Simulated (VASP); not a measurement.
A run of VASP 6.6.1 is set up as follows.

The input POSCAR:

```
Ni
1.0
    0.0000000000      1.7756500000      1.7756500000
    1.7756500000      0.0000000000      1.7756500000
    1.7756500000      1.7756500000      0.0000000000
Ni
1
Direct
    0.0000000000      0.0000000000      0.0000000000
```

Contents of INCAR.step1:

```
PREC = Accurate
ENCUT = 520
ISMEAR = -1
SIGMA = 0.1
LREAL = F
LASPH = T
NELM = 80
NBANDS = 11
GGA = PE
ALGO = Normal
EDIFF = 1E-4
LWAVE = T
LCHARG = F
```

File INCAR.step2:

```
PREC = Accurate
ENCUT = 520
EDIFF = 1E-6
ISMEAR = -1
SIGMA = 0.1
LREAL = F
LASPH = T
NELM = 80
ALGO = Normal
ISIF = 2
LWAVE = F
LCHARG = F
METAGGA = R2SCAN
LMIXTAU = T
NBANDS = 11
ISTART = 1
```

File KPOINTS:

```
regular mesh
0
Gamma
  13 13 13
```

Potentials or basis: VASP PAW PBE potentials, release 64 (Ni).

Command:

```bash
$ cat potpaw_PBE.64/Ni/POTCAR > POTCAR
$ cp INCAR.step1 INCAR
$ mpirun -np 1 vasp_std > vasp.out
$ cp INCAR.step2 INCAR
$ mpirun -np 1 vasp_std > vasp.out
```

Question: What does it give for the pressure?

Answer: -13.2 GPa.

Question: What does it give for the band gap on the k mesh?

Answer: Zero (band 5 reaches 8.72 eV, above the bottom of band 6 at 7.73 eV).

Caveat: the PAW data sets were made with another functional, which shifts forces and pressure a little; the run has no spin polarisation. Spin polarisation is off, so any magnetic state and its effect on volume and gap are missing.

Cost: the r2SCAN single point behind this took 20 s on one MPI rank of Intel Xeon 6975P-C (Granite Rapids). The host was shared, so the time is rough.
